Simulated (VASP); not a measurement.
# LiNbO3 (R-3c) in VASP: notebook

The runs below take LiNbO3 through single point, with PBE.

All numbers are computed with VASP 6.6.1; they aren't measurements. Logs are shortened: lines on timing, memory, paths and dates and some standing lists are left out, and cuts for length are marked.

### Step 1. The cell of the first run

The structure is trigonal, space group R-3c (No. 167). Conventional cell: a = 5.223 Å, b = 5.223 Å, c = 14.485 Å, α = 90.00°, β = 90.00°, γ = 120.00°. Within 2.6 Å of Li (site symmetry 32) lie 3 O at 1.99 Å. Nb (site symmetry -3) has 6 O at 2.03 Å within 2.7 Å. Within 2.6 Å of O (site symmetry 2) lie 1 Li at 1.99 Å and 2 Nb at 2.03 Å.

### Step 2. Single point, PBE

INCAR

```
ALGO = Normal
EDIFF = 1E-6
ENCUT = 520
GGA = PE
ISIF = 2
ISMEAR = 0
LASPH = T
LCHARG = F
LREAL = F
LWAVE = F
NBANDS = 45
NELM = 100
PREC = Accurate
SIGMA = 0.05
```

KPOINTS

```
k-points
0
Gamma
  6 6 6
```

POSCAR

```
LiNbO3
1.0
    2.6115267350      1.5077656635      4.8284000000
   -2.6115267350      1.5077656635      4.8284000000
    0.0000000000     -3.0155313268      4.8284000000
Li Nb O
2 2 6
Direct
    0.2500000000      0.2500000000      0.2500000000
    0.7500000000      0.7500000000      0.7500000000
    0.0000000000      0.0000000000      0.0000000000
    0.5000000000      0.5000000000      0.5000000000
    0.1303353734      0.3696646266      0.7500000000
    0.7500000000      0.1303353734      0.3696646266
    0.3696646266      0.7500000000      0.1303353734
    0.8696646266      0.6303353734      0.2500000000
    0.2500000000      0.8696646266      0.6303353734
    0.6303353734      0.2500000000      0.8696646266
```

Potentials or basis: VASP PAW PBE potentials, release 64 (Li_sv, Nb_sv, O).

Started as:

```console
$ cat potpaw_PBE.64/Li_sv/POTCAR potpaw_PBE.64/Nb_sv/POTCAR potpaw_PBE.64/O/POTCAR > POTCAR
$ mpirun -np 1 vasp_std > vasp.out
```

OUTCAR:

```text
EDIFF = 1E-6
   ENCUT = 520
   GGA = PE
   ISIF = 2
   ISMEAR = 0
   LASPH = T
   LREAL = F
   NELM = 100
   PREC = Accurate

 ion  position               nearest neighbor table
   1  0.250  0.250  0.250-   9 1.99  10 1.99   8 1.99
   2  0.750  0.750  0.750-   6 1.99   7 1.99   5 1.99
   3  0.000  0.000  0.000-   6 2.03   9 2.03   7 2.03  10 2.03   5 2.03   8 2.03
   4  0.500  0.500  0.500-   7 2.03  10 2.03   9 2.03   6 2.03   5 2.03   8 2.03
   5  0.130  0.370  0.750-   2 1.99   3 2.03   4 2.03
   6  0.750  0.130  0.370-   2 1.99   3 2.03   4 2.03
   7  0.370  0.750  0.130-   2 1.99   4 2.03   3 2.03
   8  0.870  0.630  0.250-   1 1.99   3 2.03   4 2.03
   9  0.250  0.870  0.630-   1 1.99   3 2.03   4 2.03
  10  0.630  0.250  0.870-   1 1.99   4 2.03   3 2.03

  LATTYP: Found a trigonal (rhomboedric) cell.
 ALAT       =     5.6927037288
 COS(alpha) =     0.5790972298

  Lattice vectors:

 A1 = (   2.6115267350,   1.5077656635,   4.8284000000)
 A2 = (  -2.6115267350,   1.5077656635,   4.8284000000)
 A3 = (   0.0000000000,  -3.0155313268,   4.8284000000)

Analysis of symmetry for initial positions (statically):
=====================================================================
 Subroutine PRICEL returns:
 Original cell was already a primitive cell.

 Routine SETGRP: Setting up the symmetry group for a
 trigonal (rhombohedral) supercell.

 Subroutine GETGRP returns: Found 12 space group operations
 (whereof  6 operations were pure point group operations)
 out of a pool of 12 trial point group operations.

The static configuration has the point symmetry S_6 .
 The point group associated with its full space group is D_3d.

Analysis of symmetry for dynamics (positions and initial velocities):
=====================================================================
 Subroutine PRICEL returns:
 Original cell was already a primitive cell.

 Routine SETGRP: Setting up the symmetry group for a
 trigonal (rhombohedral) supercell.

 Subroutine GETGRP returns: Found 12 space group operations
 (whereof  6 operations were pure point group operations)
 out of a pool of 12 trial point group operations.

The dynamic configuration has the point symmetry S_6 .
 The point group associated with its full space group is D_3d.

 Subroutine INISYM returns: Found 12 space group operations
 (whereof  6 operations are pure point group operations),
 and found     1 'primitive' translations

[... 116 lines left out ...]
   ISIF   =      2    stress and relaxation
   ISYM   =      2    0-nonsym 1-usesym 2-fastsym
   POTIM  = 0.5000    time-step for ionic-motion
   TEBEG  =    0.0;   TEEND  =   0.0 temperature during run
   PSTRESS=    0.0 pullay stress
   NELECT =      68.0000    total number of electrons
   NUPDOWN=      -1.0000    fix difference up-down
   EMIN   =  10.00;   EMAX   =-10.00  energy-range for DOS
   EFERMI =   0.00;   METHOD = LEGACY
   ISMEAR =     0;   SIGMA  =   0.05  broadening in eV -4-tet -1-fermi 0-gaus
   EFERMI_NEDOS =   21; number of points for ismear=-14 and -15
   IALGO  =     38    algorithm
   IMIX   =      4    mixing-type and parameters
     AMIX     =   0.40;   BMIX     =  1.00
     AMIX_MAG =   1.60;   BMIX_MAG =  1.00
  volume/ion in A,a.u.               =      11.41        76.98
  Fermi-wavevector in a.u.,A,eV,Ry     =   1.377792  2.603649 25.828071  1.898310
  Thomas-Fermi vector in A             =   2.502912
   LORBIT       =      0    0 simple, 1 ext, 2 COOP (PROOUT), +10 PAW based schemes
   GGA     = PE    functional components
   LHFCALC =     F    Hartree Fock is set to
   AEXX    =    0.0000 exact exchange contribution
   IVDW    =     0    specifies the selected vdW correction
   LEPSILON=     F    determine dielectric tensor
   LRPA    =     F    only Hartree local field effects (RPA)
 non-spin polarized calculation
 Gauss-broadening in eV      SIGMA  =   0.05
  energy-cutoff  :      520.00
  volume of cell :      114.07
 maximum number of plane-waves:      3093
   NGX = 21   NGY = 21   NGZ = 21

 number of electron      67.9999989 magnetization

 Free energy of the ion-electron system (eV)
  ---------------------------------------------------
  ext. energy  EPLUGINS =         0.00000000
  ---------------------------------------------------
  free energy    TOTEN  =       -79.50235540 eV

  energy without entropy =      -79.50235540  energy(sigma->0) =      -79.50235540

 E-fermi :   3.4870     XC(G=0): -10.4376

 val. band max:        3.1265110335   @ k =  -0.1667   0.1667   0.0000
 cond. band min:       5.3862439022   @ k =   0.5000   0.5000   0.0000
 fundamental gap:      2.2597328687
 Fermi energy:         3.4869555028

 k-point     1 :       0.0000    0.0000    0.0000
  band No.  band energies     occupation
      1     -51.6791      2.00000
      2     -51.6687      2.00000
      3     -39.8147      2.00000
      4     -39.8133      2.00000
      5     -27.8042      2.00000
      6     -27.8042      2.00000
[... 1141 lines left out ...]
     44      12.3470      0.00000
     45      12.8262      0.00000

 [... further k-points ...]

------------------------ aborting loop because EDIFF is reached ----------------------------------------

  FORCE on cell =-STRESS in cart. coord.  units (eV):
  Direction    XX          YY          ZZ          XY          YZ          ZX
  --------------------------------------------------------------------------------------
  -------------------------------------------------------------------------------------
  Total       -4.6663881     -4.6663881    -10.0379526      0.0000000     -0.0000000      0.0000000
  in kB      -65.5403291    -65.5403291   -140.9849996      0.0000000     -0.0000000      0.0000000
  external PRESSURE =     -90.6885526 kB  Pullay stress =       0.0000000 kB

 VOLUME and BASIS-vectors are now :
 -----------------------------------------------------------------------------
  energy-cutoff  :      520.00
  volume of cell :      114.07
      direct lattice vectors                 reciprocal lattice vectors
     2.611526735  1.507765664  4.828400000     0.191458886  0.110538839  0.069035982
    -2.611526735  1.507765664  4.828400000    -0.191458886  0.110538839  0.069035982
     0.000000000 -3.015531327  4.828400000     0.000000000 -0.221077679  0.069035982

 POSITION                                       TOTAL-FORCE (eV/Angst)
 -----------------------------------------------------------------------------------
      0.00000      0.00000      3.62130         0.000000      0.000000      0.000000
      0.00000      0.00000     10.86390         0.000000      0.000000      0.000000
      0.00000      0.00000      0.00000         0.000000      0.000000      0.000000
      0.00000      0.00000      7.24260         0.000000      0.000000      0.000000
     -0.62501     -1.50777      6.03550         0.273826     -0.000000     -0.000000
      1.61827      0.21260      6.03550        -0.136913      0.237140      0.000000
     -0.99326      1.29516      6.03550        -0.136913     -0.237140      0.000000
      0.62501      1.50777      8.44970        -0.273826     -0.000000     -0.000000
     -1.61827     -0.21260      8.44970         0.136913     -0.237140      0.000000
      0.99326     -1.29516      8.44970         0.136913      0.237140      0.000000
 -----------------------------------------------------------------------------------
    total drift:                               -0.000000      0.000000     -0.000000

  FREE ENERGIE OF THE ION-ELECTRON SYSTEM (eV)
  ---------------------------------------------------
  free  energy   TOTEN  =       -79.5023554034 eV

  energy  without entropy=      -79.5023554034  energy(sigma->0) =      -79.50235540
```

OSZICAR:

```text
N       E                     dE             d eps       ncg     rms          rms(c)
DAV:   1     0.710793939424E+03    0.71079E+03   -0.36403E+04  2880   0.158E+03
DAV:   2    -0.315667358289E+02   -0.74236E+03   -0.71541E+03  3703   0.533E+02
DAV:   3    -0.929783701277E+02   -0.61412E+02   -0.60864E+02  4176   0.142E+02
DAV:   4    -0.985558790835E+02   -0.55775E+01   -0.55568E+01  5208   0.398E+01
DAV:   5    -0.988635083373E+02   -0.30763E+00   -0.30746E+00  4371   0.646E+00    0.263E+01
DAV:   6    -0.797316066887E+02    0.19132E+02   -0.88934E+01  4000   0.521E+01    0.978E+00
DAV:   7    -0.795220273453E+02    0.20958E+00   -0.88439E+00  4590   0.161E+01    0.494E+00
DAV:   8    -0.795150421303E+02    0.69852E-02   -0.10672E+00  4616   0.701E+00    0.216E+00
DAV:   9    -0.795006442484E+02    0.14398E-01   -0.24226E-01  3965   0.362E+00    0.117E+00
DAV:  10    -0.795036165145E+02   -0.29723E-02   -0.65759E-02  3979   0.197E+00    0.296E-01
DAV:  11    -0.795021850468E+02    0.14315E-02   -0.69496E-03  4181   0.619E-01    0.430E-02
DAV:  12    -0.795023996491E+02   -0.21460E-03   -0.65229E-04  4515   0.158E-01    0.489E-02
DAV:  13    -0.795023529871E+02    0.46662E-04   -0.19478E-04  4680   0.995E-02    0.167E-02
DAV:  14    -0.795023551866E+02   -0.21995E-05   -0.86733E-06  3904   0.200E-02    0.946E-03
DAV:  15    -0.795023554034E+02   -0.21680E-06   -0.26090E-06  2550   0.121E-02
   1 F= -.79502355E+02 E0= -.79502355E+02  d E =-.211174E-25
```

stdout:

```text
POSCAR found type information on POSCAR LiNbO
 POSCAR found :  3 types and      10 ions
 scaLAPACK will be used
 LDA part: xc-table for (Slater+PW92), standard interpolation
 POSCAR, INCAR and KPOINTS ok, starting setup
 FFT: planning ... GRIDC
 FFT: planning ... GRID_SOFT
 FFT: planning ... GRID
 WAVECAR not read
 entering main loop
```

It took 100 s on 1 thread of Intel Xeon 6975P-C (Granite Rapids), shared host; peak memory 0.32 GiB.

Results:

| Quantity | Value |
| --- | --- |
| Free energy | -79.5024 eV |
| Largest force | 0.274 eV/Å |
| Band gap on the k mesh | 2.26 eV (least direct gap 2.41 eV) |

Forces in eV/Å, atoms in the order of the input:
```
Li   0.000  0.000  0.000
Li   0.000  0.000  0.000
Nb   0.000  0.000  0.000
Nb   0.000  0.000  0.000
O    0.274  0.000  0.000
O   -0.137  0.237  0.000
O   -0.137 -0.237  0.000
O   -0.274  0.000  0.000
O    0.137 -0.237  0.000
O    0.137  0.237  0.000
```

Levels at points of the mesh, in eV from the valence-band top:
```
           k point  band 30  band 31  band 32  band 33  band 34  band 35  band 36  band 37  band 38  band 39
(0.00, 0.00, 0.00)    -0.21    -0.20    -0.20    -0.12    -0.12     2.30     2.30     2.62     4.22     4.22
(0.50, 0.00, 0.00)    -0.51    -0.32    -0.32    -0.23    -0.23     3.72     3.72     3.78     3.78     4.05
(0.50, 0.50, 0.00)    -1.02    -1.00    -0.46    -0.36    -0.22     2.26     3.30     3.62     3.91     4.57
(0.50, 0.50, 0.50)    -0.63    -0.21    -0.21    -0.21    -0.21     4.00     4.00     4.03     4.03     4.03
```

Caveat: the cutoff is under 1.25 times the usual one of these potentials, so pressure, stress and relaxed cells hold a basis-set (Pulay) error. A k mesh can miss the band edges.

### Step 3. Single point, PBE

This run uses another cell than the first one, of 11.51 Å³/atom.

INCAR

```
SYSTEM = LiNbO3
PREC = Accurate
ENCUT = 520
EDIFF = 1E-6
ISMEAR = 0
SIGMA = 0.05
LREAL = .False.
LASPH = .True.
NELM = 100
ALGO = Normal
ISIF = 2
LWAVE = .False.
LCHARG = .False.
GGA = PE
NBANDS = 45
```

KPOINTS

```
Automatic mesh
0
Gamma
  6 6 6
  0 0 0
```

POSCAR, as its differences from that of step 2:

```diff
@@ -2,5 +2,5 @@
 1.0
-    2.6115267350      1.5077656635      4.8284000000
-   -2.6115267350      1.5077656635      4.8284000000
-    0.0000000000     -3.0155313268      4.8284000000
+    2.7334000000      1.5781292259      4.4452000000
+   -2.7334000000      1.5781292259      4.4452000000
+    0.0000000000     -3.1562584515      4.4452000000
 Li Nb O
```

Potentials or basis: VASP PAW PBE potentials, release 64 (Li_sv, Nb_sv, O).

Started as:

```console
$ cat potpaw_PBE.64/Li_sv/POTCAR potpaw_PBE.64/Nb_sv/POTCAR potpaw_PBE.64/O/POTCAR > POTCAR
$ mpirun -np 1 vasp_std > vasp.out
```

It took 2.2 min on 1 thread of Intel Xeon 6975P-C (Granite Rapids), shared host; peak memory 0.32 GiB.

Results (log left out):

```
Free energy            : -79.2627 eV
Largest force          : 0.549 eV/Å
Band gap on the k mesh : 2.17 eV
```

Forces in eV/Å, atoms in the order of the input:
```
Li   0.000  0.000  0.000
Li   0.000  0.000  0.000
Nb   0.000  0.000  0.000
Nb   0.000  0.000  0.000
O    0.549  0.000  0.000
O   -0.274  0.475  0.000
O   -0.274 -0.475  0.000
O   -0.549  0.000  0.000
O    0.274 -0.475  0.000
O    0.274  0.475  0.000
```

Levels at points of the mesh, in eV from the valence-band top:
| k point | band 32 | band 33 | band 34 | band 35 | band 36 | band 37 |
| --- | --- | --- | --- | --- | --- | --- |
| (0.00, 0.00, 0.00) | -0.28 | -0.28 | 0.00 | 2.17 | 2.30 | 2.30 |
| (0.50, 0.00, 0.00) | -0.25 | -0.24 | -0.24 | 3.71 | 3.71 | 3.74 |
| (0.50, 0.50, 0.00) | -0.57 | -0.38 | -0.17 | 2.21 | 3.14 | 3.45 |
| (0.50, 0.50, 0.50) | -0.46 | -0.46 | -0.46 | 3.45 | 3.45 | 3.95 |

Caveat: the cutoff is under 1.25 times the usual one of these potentials, so pressure, stress and relaxed cells hold a basis-set (Pulay) error.

### Step 4. Single point, PBE

This run uses another cell than the first one, of 11.57 Å³/atom.

INCAR

```
  PREC = Accurate
  ENCUT = 520
  EDIFF = 1E-6
  ISMEAR = 0
  SIGMA = 0.05
  LREAL = F
  LASPH = T
  NELM = 60
  ALGO = Normal
  ISIF = 2
  LWAVE = F
  LCHARG = F
  GGA = PE
  NBANDS = 45
```

KPOINTS

```
Automatic mesh
0
Gamma
  6 6 6
```

POSCAR, as its differences from that of step 3:

```diff
@@ -2,5 +2,5 @@
 1.0
-    2.7334000000      1.5781292259      4.4452000000
-   -2.7334000000      1.5781292259      4.4452000000
-    0.0000000000     -3.1562584515      4.4452000000
+    2.6724500000      1.5429397270      4.6751000000
+   -2.6724500000      1.5429397270      4.6751000000
+    0.0000000000     -3.0858794537      4.6751000000
 Li Nb O
```

Started as:

```console
$ cat potpaw_PBE.64/Li_sv/POTCAR potpaw_PBE.64/Nb_sv/POTCAR potpaw_PBE.64/O/POTCAR > POTCAR
$ mpirun -np 1 vasp_std > vasp.out
```

It took 2 min on 1 thread of Intel Xeon 6975P-C (Granite Rapids), shared host; peak memory 0.33 GiB.

The run converged. Its results:

| Item | Value |
| --- | --- |
| Free energy | -79.4793 eV |
| Largest force | 0.440 eV/Å |
| Band gap on the k mesh | 2.29 eV (least direct gap 2.40 eV) |

Forces in eV/Å, atoms in the order of the input:
```
Li   0.000  0.000  0.000
Li   0.000  0.000  0.000
Nb   0.000  0.000  0.000
Nb   0.000  0.000  0.000
O    0.440  0.000  0.000
O   -0.220  0.381  0.000
O   -0.220 -0.381  0.000
O   -0.440  0.000  0.000
O    0.220 -0.381  0.000
O    0.220  0.381  0.000
```

Levels at points of the mesh, in eV from the valence-band top:
```csv
k point,band 30,band 31,band 32,band 33,band 34,band 35,band 36,band 37,band 38,band 39
"(0.00, 0.00, 0.00)",-0.23,-0.23,-0.19,-0.19,-0.07,2.33,2.33,2.47,4.18,4.18
"(0.50, 0.00, 0.00)",-0.48,-0.24,-0.24,-0.21,-0.21,3.75,3.75,3.78,3.78,3.97
"(0.50, 0.50, 0.00)",-1.06,-1.06,-0.41,-0.29,-0.25,2.29,3.26,3.56,3.96,4.53
"(0.50, 0.50, 0.50)",-0.59,-0.28,-0.28,-0.28,-0.28,3.79,3.79,4.02,4.02,4.02
```

Caveat: the cutoff is under 1.25 times the usual one of these potentials, so pressure, stress and relaxed cells hold a basis-set (Pulay) error. A k mesh can miss the band edges.

(Part 1 of 2 ends here.)
